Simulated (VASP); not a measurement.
# Sr (P6/mmm) in VASP: notebook

Sr is run at these levels: LDA; tasks: single point.

All numbers are computed with VASP 6.6.1; they aren't measurements. Logs are shortened: lines on timing, memory, paths and dates and some standing lists are left out, and cuts for length are marked.

### 1 The cell of the first run

The structure is hexagonal, space group P6/mmm (No. 191). The conventional cell has a = 6.829 Å, b = 6.829 Å, c = 4.058 Å, α = 90.00°, β = 90.00°, γ = 120.00°. Within 5.3 Å of Sr (site symmetry 6/mmm) lie 14 Sr at 4.06 to 4.43 Å. Sr (site symmetry -6m2) has 11 Sr at 3.94 to 4.43 Å within 5.2 Å.

This isn't the form of Sr at room conditions, which is fcc.

### 2 Single point, LDA (54.64 Å³/atom)

Input file INCAR:

```
SYSTEM = Sr
ALGO = Normal
EDIFF = 1E-6
ENCUT = 520
GGA = CA
ISIF = 2
ISMEAR = -1
LASPH = .True.
LCHARG = .False.
LREAL = .False.
LWAVE = .False.
NBANDS = 22
NELM = 60
PREC = Accurate
SIGMA = 0.1
```

Input file KPOINTS:

```
k-points
0
Gamma
  6 6 9
  0 0 0
```

Input file POSCAR:

```
Sr
1.0
    6.8294462679      0.0000000000      0.0000000000
   -3.4147231340      5.9144739618      0.0000000000
    0.0000000000      0.0000000000      4.0584262770
Sr
3
Direct
    0.0000000000      0.0000000000      0.0000000000
    0.3333333333      0.6666666667      0.5000000000
    0.6666666667      0.3333333333      0.5000000000
```

Potentials or basis: VASP PAW LDA potentials, release 64 (Sr_sv).

Launch:

```
cat potpaw_LDA.64/Sr_sv/POTCAR > POTCAR
mpirun -np 1 vasp_std > vasp.out
```

OUTCAR:

```text
SYSTEM = Sr
   EDIFF = 1E-6
   ENCUT = 520
   GGA = CA
   ISIF = 2
   ISMEAR = -1
   LASPH = .True.
   LREAL = .False.
   NELM = 60
   PREC = Accurate

 ion  position               nearest neighbor table
   1  0.000  0.000  0.000-   2 4.43   3 4.43   2 4.43   3 4.43   3 4.43   3 4.43   2 4.43   2 4.43
                             3 4.43   3 4.43   2 4.43   2 4.43
   2  0.333  0.667  0.500-   3 3.94   3 3.94   3 3.94   1 4.43   1 4.43   1 4.43   1 4.43   1 4.43
                             1 4.43
   3  0.667  0.333  0.500-   2 3.94   2 3.94   2 3.94   1 4.43   1 4.43   1 4.43   1 4.43   1 4.43
                             1 4.43

  LATTYP: Found a hexagonal cell.
 ALAT       =     6.8294462679
 C/A-ratio  =     0.5942540753

  Lattice vectors:

 A1 = (   6.8294462679,   0.0000000000,   0.0000000000)
 A2 = (  -3.4147231340,   5.9144739618,   0.0000000000)
 A3 = (   0.0000000000,   0.0000000000,   4.0584262770)

Analysis of symmetry for initial positions (statically):
=====================================================================
 Subroutine PRICEL returns:
 Original cell was already a primitive cell.

 Routine SETGRP: Setting up the symmetry group for a
 hexagonal supercell.

 Subroutine GETGRP returns: Found 24 space group operations
 (whereof 24 operations were pure point group operations)
 out of a pool of 24 trial point group operations.

The static configuration has the point symmetry D_6h.

Analysis of symmetry for dynamics (positions and initial velocities):
=====================================================================
 Subroutine PRICEL returns:
 Original cell was already a primitive cell.

 Routine SETGRP: Setting up the symmetry group for a
 hexagonal supercell.

 Subroutine GETGRP returns: Found 24 space group operations
 (whereof 24 operations were pure point group operations)
 out of a pool of 24 trial point group operations.

The dynamic configuration has the point symmetry D_6h.

 Subroutine INISYM returns: Found 24 space group operations
 (whereof 24 operations are pure point group operations),
 and found     1 'primitive' translations

----------------------------------------------------------------------------------------

                                     Primitive cell

  volume of cell :     163.9303

  direct lattice vectors                    reciprocal lattice vectors
[... 87 lines left out ...]
   ENCUT  =  520.0 eV  38.22 Ry    6.18 a.u.  12.70 12.70  7.55*2*pi/ulx,y,z
   NELM   =     60;   NELMIN=  2; NELMDL= -5     # of ELM steps
   EDIFF  = 0.1E-05   stopping-criterion for ELM
   LREAL  =      F    real-space projection
   EDIFFG = 0.1E-04   stopping-criterion for IOM
   NSW    =      0    number of steps for IOM
   IBRION =     -1    ionic relax: 0-MD 1-quasi-New 2-CG
   NFREE  =      0    steps in history (QN), initial steepest desc. (CG)
   ISIF   =      2    stress and relaxation
   ISYM   =      2    0-nonsym 1-usesym 2-fastsym
   POTIM  = 0.5000    time-step for ionic-motion
   TEBEG  =    0.0;   TEEND  =   0.0 temperature during run
   PSTRESS=    0.0 pullay stress
   NELECT =      30.0000    total number of electrons
   NUPDOWN=      -1.0000    fix difference up-down
   EMIN   =  10.00;   EMAX   =-10.00  energy-range for DOS
   EFERMI =   0.00;   METHOD = LEGACY
   ISMEAR =    -1;   SIGMA  =   0.10  broadening in eV -4-tet -1-fermi 0-gaus
   EFERMI_NEDOS =   21; number of points for ismear=-14 and -15
   IALGO  =     38    algorithm
   IMIX   =      4    mixing-type and parameters
     AMIX     =   0.40;   BMIX     =  1.00
     AMIX_MAG =   1.60;   BMIX_MAG =  1.00
  volume/ion in A,a.u.               =      54.64       368.75
  Fermi-wavevector in a.u.,A,eV,Ry     =   0.929456  1.756417 11.753915  0.863888
  Thomas-Fermi vector in A             =   2.055741
   LORBIT       =      0    0 simple, 1 ext, 2 COOP (PROOUT), +10 PAW based schemes
   GGA     = CA    functional components
   LHFCALC =     F    Hartree Fock is set to
   AEXX    =    0.0000 exact exchange contribution
   IVDW    =     0    specifies the selected vdW correction
   LEPSILON=     F    determine dielectric tensor
   LRPA    =     F    only Hartree local field effects (RPA)
 non-spin polarized calculation
  energy-cutoff  :      520.00
  volume of cell :      163.93
 maximum number of plane-waves:      4455
 NGX is ok and might be reduce to    54

 number of electron      29.9999999 magnetization

 Free energy of the ion-electron system (eV)
  ---------------------------------------------------
  ext. energy  EPLUGINS =         0.00000000
  ---------------------------------------------------
  free energy    TOTEN  =        -5.52833751 eV

  energy without entropy =       -5.36386008  energy(sigma->0) =       -5.44609880

 E-fermi :   1.4371     XC(G=0):  -7.5744

 val. band max:        1.4351499595   @ k =   0.0000   0.0000   0.1111
 cond. band min:       1.4465581423   @ k =   0.1667   0.0000   0.4444
 fundamental gap:      0.0114081828
 Fermi energy:         1.4371497631

 k-point     1 :       0.0000    0.0000    0.0000
  band No.  band energies     occupation
      1     -35.0390      2.00000
      2     -35.0177      2.00000
      3     -34.9694      2.00000
      4     -17.2027      2.00000
      5     -17.2027      2.00000
      6     -17.0964      2.00000
[... 589 lines left out ...]
     21       3.3778      0.00000
     22       3.4812      0.00000

 [... further k-points ...]

------------------------ aborting loop because EDIFF is reached ----------------------------------------

  FORCE on cell =-STRESS in cart. coord.  units (eV):
  Direction    XX          YY          ZZ          XY          YZ          ZX
  --------------------------------------------------------------------------------------
  -------------------------------------------------------------------------------------
  Total       -1.2883995     -1.2883995     -1.1519913      0.0000000     -0.0000000      0.0000000
  in kB      -12.5922065    -12.5922065    -11.2590174      0.0000000     -0.0000000      0.0000000
  external PRESSURE =     -12.1478101 kB  Pullay stress =       0.0000000 kB

 VOLUME and BASIS-vectors are now :
 -----------------------------------------------------------------------------
  energy-cutoff  :      520.00
  volume of cell :      163.93
      direct lattice vectors                 reciprocal lattice vectors
     6.829446268  0.000000000  0.000000000     0.146424756  0.084538372  0.000000000
    -3.414723134  5.914473962  0.000000000     0.000000000  0.169076744  0.000000000
     0.000000000  0.000000000  4.058426277     0.000000000  0.000000000  0.246400928

 POSITION                                       TOTAL-FORCE (eV/Angst)
 -----------------------------------------------------------------------------------
      0.00000      0.00000      0.00000         0.000000      0.000000      0.000000
     -0.00000      3.94298      2.02921        -0.000000      0.000000      0.000000
      3.41472      1.97149      2.02921         0.000000      0.000000      0.000000
 -----------------------------------------------------------------------------------
    total drift:                                0.000000      0.000000      0.000000

  FREE ENERGIE OF THE ION-ELECTRON SYSTEM (eV)
  ---------------------------------------------------
  free  energy   TOTEN  =        -5.5283375139 eV

  energy  without entropy=       -5.3638600841  energy(sigma->0) =       -5.44609880
```

OSZICAR:

```text
N       E                     dE             d eps       ncg     rms          rms(c)
DAV:   1     0.183702686955E+03    0.18370E+03   -0.13565E+04  1540   0.117E+03
DAV:   2     0.956578896311E+01   -0.17414E+03   -0.16971E+03  1782   0.267E+02
DAV:   3    -0.460473589606E+01   -0.14171E+02   -0.13922E+02  2726   0.538E+01
DAV:   4    -0.551374648260E+01   -0.90901E+00   -0.90451E+00  2192   0.120E+01
DAV:   5    -0.553407286536E+01   -0.20326E-01   -0.20320E-01  2246   0.202E+00    0.198E+01
DAV:   6    -0.553060039308E+01    0.34725E-02   -0.32504E-02  2272   0.157E+00    0.111E+01
DAV:   7    -0.552820482301E+01    0.23956E-02   -0.31010E-02  1858   0.178E+00    0.520E-01
DAV:   8    -0.552824221413E+01   -0.37391E-04   -0.64363E-03  2748   0.348E-01    0.187E-01
DAV:   9    -0.552830524049E+01   -0.63026E-04   -0.25022E-04  2218   0.559E-02    0.799E-02
DAV:  10    -0.552833757439E+01   -0.32334E-04   -0.32258E-05  2026   0.471E-02    0.154E-02
DAV:  11    -0.552833751394E+01    0.60454E-07   -0.49238E-06  2280   0.118E-02
   1 F= -.55283375E+01 E0= -.54460988E+01  d E =-.164477E+00
```

stdout:

```text
POSCAR found type information on POSCAR Sr
 POSCAR found :  1 types and       3 ions
 scaLAPACK will be used
 LDA part: xc-table for (Slater(with rela. corr.)+CA(PZ))
 , standard interpolation
 POSCAR, INCAR and KPOINTS ok, starting setup
 FFT: planning ... GRIDC
 FFT: planning ... GRID_SOFT
 FFT: planning ... GRID
 WAVECAR not read
 entering main loop
```

Wall time 2 min (1 thread of Intel Xeon 6975P-C (Granite Rapids), shared host); peak memory 0.27 GiB.

Results:

```yaml
Free_energy: -5.5283 eV
Pressure: -1.2 GPa
Band_gap_on_the_k_mesh: zero (bands 15 and 16 overlap by 0.16 eV)
```

Stress tensor (GPa, compression positive):
```
-1.26  0.00  0.00
 0.00 -1.26  0.00
 0.00  0.00 -1.13
```

### 3 Single point, LDA

This run uses another cell than the first one, of 48.79 Å³/atom.

Input file INCAR:

```
PREC = Accurate ; ENCUT = 520
EDIFF = 1E-6 ; ISMEAR = -1
SIGMA = 0.1 ; LREAL = F
LASPH = T ; NELM = 80
ALGO = Normal ; ISIF = 2
LWAVE = F ; LCHARG = F
NBANDS = 22
```

Input file KPOINTS:

```
regular mesh
0
Gamma
  8 8 11
```

Input file POSCAR:

```
Sr
1.0
    6.5762677183      0.0000000000      0.0000000000
   -3.2881338592      5.6952149062      0.0000000000
    0.0000000000      0.0000000000      3.9079738921
Sr
3
Direct
    0.0000000000      0.0000000000      0.0000000000
    0.3333333333      0.6666666667      0.5000000000
    0.6666666667      0.3333333333      0.5000000000
```

Potentials or basis: VASP PAW LDA potentials, release 64 (Sr_sv).

Launch:

```
cat potpaw_LDA.64/Sr_sv/POTCAR > POTCAR
mpirun -np 1 vasp_std > vasp.out
```

It took 3.3 min on 1 thread of Intel Xeon 6975P-C (Granite Rapids), shared host; peak memory 0.3 GiB.

The run converged. Its results:

```
Free energy            : -5.5996 eV
Pressure               : 0.0 GPa
Band gap on the k mesh : zero (bands 15 and 16 overlap by 0.34 eV)
```

Levels at points of the mesh, in eV from the Fermi level:
| k point | band 13 | band 14 | band 15 | band 16 | band 17 | band 18 |
| --- | --- | --- | --- | --- | --- | --- |
| (0.00, 0.00, 0.00) | -3.81 | -0.21 | 0.25 | 0.25 | 0.30 | 0.30 |
| (0.50, 0.00, 0.00) | -2.41 | -2.36 | -1.13 | 0.44 | 1.02 | 1.20 |
